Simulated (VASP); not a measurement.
Input of a VASP 6.6.1 run:

The input INCAR:

```
PREC = Accurate
ENCUT = 600
EDIFF = 1E-6
ISMEAR = 0
SIGMA = 0.05
LREAL = F
LASPH = T
NELM = 200
ALGO = Normal
ISIF = 2
LWAVE = F
LCHARG = F
ISPIN = 2
MAGMOM = 1.13 0.05
LORBIT = 11
NUPDOWN = 1.8
LMAXMIX = 4
LDAU = T
LDAUTYPE = 2
LDAUL = 2 -1
LDAUU = 3 0
LDAUJ = 0 0
LDAUPRINT = 1
GGA = CA
NBANDS = 19
GGA_COMPAT = F
```

KPOINTS

```
regular mesh
0
Gamma
  7 7 7
```

File POSCAR:

```
TaN
1.0
    2.7323076900      0.0000000000      0.0000000000
    0.0000000000      2.7323076900      0.0000000000
    0.0000000000      0.0000000000      2.7323076900
Ta N
1 1
Direct
    0.0000000000      0.0000000000      0.0000000000
    0.5000000000      0.5000000000      0.5000000000
```

Potentials or basis: VASP PAW LDA potentials, release 64 (Ta_pv, N).

The run is started by

```bash
$ cat potpaw_LDA.64/Ta_pv/POTCAR potpaw_LDA.64/N/POTCAR > POTCAR
$ mpirun -np 1 vasp_std > vasp.out
```

Q: Predict the pressure.

A: 25.0 GPa.

Eigenvalues of the final occupation matrices:
```csv
site,spin,trace,eigenvalues
site 1 d,1,1.94,0.29 0.29 0.29 0.53 0.53
site 1 d,2,0.60,0.09 0.09 0.14 0.14 0.14
```

Caveat: the cell stands under pressure; spin-orbit coupling is left out, which moves the levels of the heavy elements; the total moment is fixed, so each spin has its own Fermi level and the state may be an excited one.

Time and hardware: the LDA+U single point behind this (2 atoms in its input) needed 7.4 s (wall time) on one MPI rank of Intel Xeon 8481C. The host was shared with other jobs, which can slow a run.
